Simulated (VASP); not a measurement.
# PaAgGe (P-6m2) in VASP: a series of runs

The runs below take PaAgGe through single point, with PBEsol.

Everything below comes from runs of VASP 6.6.1. Logs are shortened: lines on timing, memory, paths and dates and some standing lists are left out, and cuts for length are marked.

### 1 The cell of the first run

The structure is hexagonal, space group P-6m2 (No. 187). Conventional cell: a = 4.341 Å, b = 4.341 Å, c = 3.769 Å, α = 90.00°, β = 90.00°, γ = 120.00°. Within 4.1 Å of Pa (site symmetry -6m2) lie 6 Ag at 3.14 Å and 6 Ge at 3.14 Å and 2 Pa at 3.77 Å. Within 3.3 Å of Ag (site symmetry -6m2) lie 3 Ge at 2.51 Å and 6 Pa at 3.14 Å. Ge (site symmetry -6m2) has 3 Ag at 2.51 Å and 6 Pa at 3.14 Å within 3.3 Å.

### 2 Single point, PBEsol, collinear spin

File INCAR:

```
PREC = Accurate
ENCUT = 520
EDIFF = 1E-6
ISMEAR = 0
SIGMA = 0.05
LREAL = F
LASPH = T
NELM = 150
ALGO = Fast
ISIF = 2
LWAVE = F
LCHARG = T
ISPIN = 2
MAGMOM = 0.05 0 0
LORBIT = 11
LMAXMIX = 6
GGA = PS
LELF = T
LVHAR = T
NBANDS = 30
```

File KPOINTS:

```
Automatic mesh
0
Gamma
  8 8 8
```

File POSCAR:

```
PaAgGe
1.0
    4.3408907724      0.0000000000      0.0000000000
   -2.1704453862      3.7593216840      0.0000000000
    0.0000000000      0.0000000000      3.7686318412
Pa Ag Ge
1 1 1
Direct
    0.0000000000      0.0000000000      0.0000000000
    0.6666666667      0.3333333333      0.5000000000
    0.3333333333      0.6666666667      0.5000000000
```

Potentials or basis: VASP PAW PBE potentials, release 64 (Pa, Ag, Ge_d).

The run is started by

```sh
$ cat potpaw_PBE.64/Pa/POTCAR potpaw_PBE.64/Ag/POTCAR potpaw_PBE.64/Ge_d/POTCAR > POTCAR
$ mpirun -np 1 vasp_std > vasp.out
```

OUTCAR:

```text
PREC = Accurate
   ENCUT = 520
   EDIFF = 1E-6
   ISMEAR = 0
   LREAL = F
   LASPH = T
   NELM = 150
   ISIF = 2
   ISPIN = 2
   LORBIT = 11
   GGA = PS

 ion  position               nearest neighbor table
   1  0.000  0.000  0.000-   2 3.14   3 3.14   2 3.14   3 3.14   2 3.14   2 3.14   3 3.14   3 3.14
                             2 3.14   2 3.14   3 3.14   3 3.14
   2  0.667  0.333  0.500-   3 2.51   3 2.51   3 2.51   1 3.14   1 3.14   1 3.14   1 3.14   1 3.14
                             1 3.14
   3  0.333  0.667  0.500-   2 2.51   2 2.51   2 2.51   1 3.14   1 3.14   1 3.14   1 3.14   1 3.14
                             1 3.14

  LATTYP: Found a hexagonal cell.
 ALAT       =     4.3408907724
 C/A-ratio  =     0.8681701611

  Lattice vectors:

 A1 = (   4.3408907724,   0.0000000000,   0.0000000000)
 A2 = (  -2.1704453862,   3.7593216840,   0.0000000000)
 A3 = (   0.0000000000,   0.0000000000,   3.7686318412)

Analysis of symmetry for initial positions (statically):
=====================================================================
 Subroutine PRICEL returns:
 Original cell was already a primitive cell.

 Routine SETGRP: Setting up the symmetry group for a
 hexagonal supercell.

 Subroutine GETGRP returns: Found 12 space group operations
 (whereof 12 operations were pure point group operations)
 out of a pool of 24 trial point group operations.

The static configuration has the point symmetry D_3h.

Analysis of symmetry for dynamics (positions and initial velocities):
=====================================================================
 Subroutine PRICEL returns:
 Original cell was already a primitive cell.

 Routine SETGRP: Setting up the symmetry group for a
 hexagonal supercell.

 Subroutine GETGRP returns: Found 12 space group operations
 (whereof 12 operations were pure point group operations)
 out of a pool of 24 trial point group operations.

The dynamic configuration has the point symmetry D_3h.

Analysis of structural, dynamic, and magnetic symmetry:
=====================================================================
 Subroutine PRICEL returns:
 Original cell was already a primitive cell.

 Routine SETGRP: Setting up the symmetry group for a
 hexagonal supercell.

 Subroutine GETGRP returns: Found 12 space group operations
 (whereof 12 operations were pure point group operations)
 out of a pool of 24 trial point group operations.
[... 123 lines left out ...]
     AMIX_MAG =   1.60;   BMIX_MAG =  1.00
  volume/ion in A,a.u.               =      20.50       138.34
  Fermi-wavevector in a.u.,A,eV,Ry     =   1.394372  2.634981 26.453447  1.944273
  Thomas-Fermi vector in A             =   2.517928
   LORBIT       =     11    0 simple, 1 ext, 2 COOP (PROOUT), +10 PAW based schemes
   GGA     = PS    functional components
   LHFCALC =     F    Hartree Fock is set to
   AEXX    =    0.0000 exact exchange contribution
   IVDW    =     0    specifies the selected vdW correction
   LEPSILON=     F    determine dielectric tensor
   LRPA    =     F    only Hartree local field effects (RPA)
 spin polarized calculation
 RMM-DIIS sequential band-by-band and
 Gauss-broadening in eV      SIGMA  =   0.05
  energy-cutoff  :      520.00
  volume of cell :       61.50
 maximum number of plane-waves:      1674
   NGX = 17   NGY = 17   NGZ = 15

 number of electron      37.9999990 magnetization      -0.0000104

 number of electron      37.9999990 magnetization       0.0000940

 Free energy of the ion-electron system (eV)
  ---------------------------------------------------
  ext. energy  EPLUGINS =         0.00000000
  ---------------------------------------------------
  free energy    TOTEN  =       -18.96370266 eV

  energy without entropy =      -18.96172162  energy(sigma->0) =      -18.96271214

 E-fermi :   9.8519     XC(G=0): -11.9914

 val. band max:        9.8505781376   @ k =   0.2500   0.2500   0.1250
 cond. band min:       9.8551468603   @ k =   0.0000   0.0000   0.1250
 fundamental gap:      0.0045687227
 Fermi energy:         9.8518926451

 spin component 1

 k-point     1 :       0.0000    0.0000    0.0000
  band No.  band energies     occupation
      1     -32.7637      1.00000
      2     -14.3174      1.00000
      3     -14.3174      1.00000
      4     -14.2654      1.00000
      5     -14.2654      1.00000
      6     -14.2561      1.00000
[... 781 lines left out ...]
     29      13.9888      0.00000
     30      15.5905      0.00000

 [... further k-points ...]

 spin component 2

 k-point     1 :       0.0000    0.0000    0.0000
  band No.  band energies     occupation
      1     -32.7636      1.00000
      2     -14.3174      1.00000
      3     -14.3174      1.00000
      4     -14.2654      1.00000
      5     -14.2654      1.00000
      6     -14.2561      1.00000
[... 781 lines left out ...]
     29      13.9889      0.00000
     30      15.5762      0.00000

 [... further k-points ...]
[... 5 lines left out ...]
  --------------------------------------------------------------------------------------
  -------------------------------------------------------------------------------------
  Total       -0.0691758     -0.0691758     -0.0573276     -0.0000000     -0.0000000      0.0000000
  in kB       -1.8021581     -1.8021581     -1.4934901     -0.0000000     -0.0000000      0.0000000
  external PRESSURE =      -1.6992687 kB  Pullay stress =       0.0000000 kB

 VOLUME and BASIS-vectors are now :
 -----------------------------------------------------------------------------
  energy-cutoff  :      520.00
  volume of cell :       61.50
      direct lattice vectors                 reciprocal lattice vectors
     4.340890772  0.000000000  0.000000000     0.230367464  0.133002718  0.000000000
    -2.170445386  3.759321684  0.000000000     0.000000000  0.266005435  0.000000000
     0.000000000  0.000000000  3.768631841     0.000000000  0.000000000  0.265348286

 POSITION                                       TOTAL-FORCE (eV/Angst)
 -----------------------------------------------------------------------------------
      0.00000      0.00000      0.00000        -0.000000      0.000000      0.000000
      2.17045      1.25311      1.88432         0.000000     -0.000000      0.000000
     -0.00000      2.50621      1.88432         0.000000      0.000000      0.000000
 -----------------------------------------------------------------------------------
    total drift:                                0.000003     -0.000002     -0.000000

  FREE ENERGIE OF THE ION-ELECTRON SYSTEM (eV)
  ---------------------------------------------------
  free  energy   TOTEN  =       -18.9637026572 eV

  energy  without entropy=      -18.9617216162  energy(sigma->0) =      -18.96271214

 total charge

# of ion       s       p       d       f       tot
--------------------------------------------------
    1        2.154   5.901   1.227   1.190  10.472
    2        0.543   0.557   9.029   0.000  10.129
    3        1.116   1.310  10.039   0.000  12.464
--------------------------------------------------
tot          3.813   7.768  20.294   1.190  33.065

 magnetization (x)

# of ion       s       p       d       f       tot
--------------------------------------------------
    1        0.000   0.000   0.000   0.000   0.000
    2       -0.000  -0.000   0.000   0.000  -0.000
    3       -0.000  -0.000  -0.000   0.000  -0.000
--------------------------------------------------
tot          0.000  -0.000   0.000   0.000   0.000
```

OSZICAR:

```text
N       E                     dE             d eps       ncg     rms          rms(c)
DAV:   1     0.357678380628E+03    0.35768E+03   -0.16619E+04  6864   0.243E+03
DAV:   2     0.353246641638E+02   -0.32235E+03   -0.29963E+03  6166   0.554E+02
[... 13 lines left out ...]
RMM:  61    -0.189637015507E+02    0.71705E-05   -0.20531E-05  9881   0.230E-02    0.150E-02
RMM:  62    -0.189637037846E+02   -0.22339E-05   -0.96178E-06  6988   0.151E-02    0.198E-02
RMM:  63    -0.189637057172E+02   -0.19327E-05   -0.71653E-06  6375   0.129E-02    0.254E-02
RMM:  64    -0.189637046147E+02    0.11026E-05   -0.38103E-06  5523   0.949E-03    0.225E-02
RMM:  65    -0.189637035546E+02    0.10600E-05   -0.26969E-06  4962   0.725E-03    0.192E-02
RMM:  66    -0.189637026572E+02    0.89744E-06   -0.23173E-06  5356   0.728E-03
   1 F= -.18963703E+02 E0= -.18962712E+02  d E =-.198104E-02  mag=     0.0000
```

stdout:

```text
POSCAR found type information on POSCAR PaAgGe
 POSCAR found :  3 types and       3 ions
 scaLAPACK will be used
 -----------------------------------------------------------------------------
|                                                                             |
|                                                                             |
|     You enforced a specific xc type in the INCAR file but a different       |
[... 29 lines left out ...]
WARNING in EDDRMM: call to ZHEGV failed, returncode =   8  4     14
WARNING in EDDRMM: call to ZHEGV failed, returncode =   6  3     25
WARNING in EDDRMM: call to ZHEGV failed, returncode =   6  3     26
WARNING in EDDRMM: call to ZHEGV failed, returncode =   6  3     11
WARNING in EDDRMM: call to ZHEGV failed, returncode =   6  3     27
WARNING in EDDRMM: call to ZHEGV failed, returncode =   6  3     22
WARNING in EDDRMM: call to ZHEGV failed, returncode =   6  3     16
```

It took 7.1 min on 1 thread of Intel Xeon Platinum 8488C (Sapphire Rapids), shared host; peak memory 0.33 GiB.

What came out:

```
Free energy                                           : -18.9637 eV
Pressure                                              : -0.2 GPa
Band gap on the k mesh                                : zero (filled and empty bands overlap)
Net moment                                            : 0.00 μB per cell
Valence electrons inside the program's atomic spheres : Pa 10.47; Ag 10.13; Ge 12.46
```

Levels at points of the mesh, in eV from the Fermi level:
Spin up:
```tsv
k point	band 16	band 17	band 18	band 19	band 20	band 21	band 22	band 23
(0.00, 0.00, 0.00)	-1.52	-1.52	-1.28	-0.35	-0.02	0.28	0.28	0.59
(0.50, 0.00, 0.00)	-4.76	-1.52	-0.98	-0.45	0.26	0.30	0.37	0.53
(0.00, 0.00, 0.50)	-4.70	-0.77	-0.77	-0.25	0.29	0.59	0.59	0.75
(0.50, 0.00, 0.50)	-3.45	-3.07	-2.34	-0.50	0.26	0.37	0.44	0.63
```
Spin down:
```tsv
k point	band 16	band 17	band 18	band 19	band 20	band 21	band 22	band 23
(0.00, 0.00, 0.00)	-1.52	-1.52	-1.28	-0.35	-0.02	0.28	0.28	0.59
(0.50, 0.00, 0.00)	-4.76	-1.52	-0.98	-0.45	0.26	0.30	0.37	0.53
(0.00, 0.00, 0.50)	-4.70	-0.77	-0.77	-0.25	0.29	0.59	0.59	0.75
(0.50, 0.00, 0.50)	-3.45	-3.07	-2.34	-0.50	0.26	0.37	0.44	0.63
```

Caveat: the PAW data sets were made with another functional, which shifts forces and pressure a little; spin-orbit coupling is left out, which moves the levels of the heavy elements.

(Continued in part 2 of 2.)
